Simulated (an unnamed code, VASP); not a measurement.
# Two plane-wave programs on LuAlN2

Contents of POSCAR:

```
LuAlN2
1.0
    1.5855668599      0.9154274534      5.1121091898
   -1.5855668599      0.9154274534      5.1121091898
    0.0000000000     -1.8308549067      5.1121091898
Al Lu N
1 1 2
Direct
    1.0000000000      0.0000000000      0.0000000000
    0.5000000000      0.5000000000      0.5000000000
    0.2595166144      0.2595166144      0.2595166144
    0.7404833856      0.7404833856      0.7404833856
```

File INCAR.step1:

```
  ALGO = Normal
  EDIFF = 1E-4
  ENCUT = 520
  GGA = PE
  ISMEAR = 0
  LASPH = True
  LCHARG = False
  LREAL = False
  LWAVE = True
  NBANDS = 27
  NELM = 100
  PREC = Accurate
  SIGMA = 0.01
```

The input INCAR.step2:

```
  ALGO = Normal
  EDIFF = 1E-7
  ENCUT = 520
  ISIF = 2
  ISMEAR = 0
  ISTART = 1
  LASPH = True
  LCHARG = False
  LMIXTAU = True
  LREAL = False
  LWAVE = False
  METAGGA = R2SCAN
  NBANDS = 27
  NELM = 100
  PREC = Accurate
  SIGMA = 0.01
```

File KPOINTS:

```
k-points
0
Gamma
  8 8 8
```

Input for the unnamed code:

```yaml
crystal:
  lattice:
    - [1.5855668599, 0.9154274534, 5.1121091898]
    - [-1.5855668599, 0.9154274534, 5.1121091898]
    - [0.0, -1.8308549067, 5.1121091898]
  atoms:
    - { symbol: Al, position: [1.0, 0.0, 0.0] }
    - { symbol: Lu, position: [0.5, 0.5, 0.5] }
    - { symbol: "N", position: [0.2595166144, 0.2595166144, 0.2595166144] }
    - { symbol: "N", position: [0.7404833856, 0.7404833856, 0.7404833856] }
kpoints:
  mp_grid: { grid: [8, 8, 8] }
hamiltonian:
  xc: r2scan
scf:
  occupations: { method: fixed }
  n_extra_bands: 5
output:
  forces: true
  stress: true
  eigenvalues: true
```

Alike in both runs: task single point; functional r2SCAN; k mesh 8 × 8 × 8; no spin polarisation.

|  | VASP | unnamed code |
| --- | --- | --- |
| version | VASP 6.6.1 | unnamed code |
| potentials or method | VASP PAW PBE potentials, release 64 (Al, Lu, N) | plane waves, PAW |
| plane-wave cutoff (eV) | 520 | 500 |
| occupations | gaussian, width 0.01 eV | fixed |
| valence electrons in the cell | 38 | 38 |

```tsv
	VASP	unnamed code	unnamed code less VASP
gap on the k mesh at the Fermi level (eV)	1.15	1.14	-0.007
pressure (GPa)	-5.3	-6.1	-0.83
traceless stress, the component that is largest in VASP (GPa)	-0.06	-0.11	-0.056
rms of the force components (eV/Å)	0.010	0.037	+0.0275
```

VASP's potentials were made for PBE, not for r2SCAN. Atom by atom the forces differ by 0.047 eV/Å (rms over components).

Spin-orbit coupling is off throughout.

Time and hardware:

- unnamed code: 4.3 s of wall time on 2 threads of an Arm Neoverse V2, started by `dft run input.yaml --threads 2 --pin off --max-ram 2764MiB --backend cpu --events-out ev --progress --plain --runs-dir out`.

Each run was timed once on a shared host, so it is rough. A time includes anything else that the run computed. The unnamed code was a development build. These times show the scale of the cost.
